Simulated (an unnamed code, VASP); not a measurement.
One calculation of Mo, two programs

```xyz
1
Lattice="2.7355 0.0000 0.0000 -1.3678 2.3690 0.0000 0.0000 0.0000 2.6829" Properties=species:S:1:pos:R:3 pbc="T T T"
Mo    0.0000    0.0000    1.3415
```

Change from the starting cell: strain +0.000 along x and y, +0.050 along z, atoms carried along.

Alike in both runs: task single point; functional PBEsol; k mesh 18 × 18 × 18; occupations gaussian, width 0.15 eV; no spin polarisation.

```csv
,VASP,unnamed code
version,VASP 6.6.1,unnamed code
potentials or method,"VASP PAW PBE potentials, release 64 (Mo_sv)","scalar-relativistic, plane waves, PAW"
plane-wave cutoff (eV),520,420
valence electrons in the cell,14,14
```

The unnamed code gave:

| Property | Result |
| --- | --- |
| gap on the k mesh at the Fermi level (eV) | none |
| pressure (GPa) | -12.1 |
| traceless stress, the component that is largest in VASP (GPa) | -13.04 |

Q: Which values does VASP return?

A: gap on the k mesh at the Fermi level (eV): none; pressure (GPa): -11.7; traceless stress, the component that is largest in VASP (GPa): -13.07.

VASP's potentials were made for PBE, not for PBEsol. A gap of «none» marks a metal or a gap that the smearing closes.

Cost of the runs:

- unnamed code: 4.2 s of wall time on 1 thread of an Arm Neoverse V1, started by `dft run input.yaml --threads 1 --pin off --max-ram 2560MiB --backend cpu --events-out ev --progress --plain --runs-dir out`.

Each time is that of a single run on a shared host, so it is rough. A run may also have computed things that aren't shown. The unnamed code was a development build.
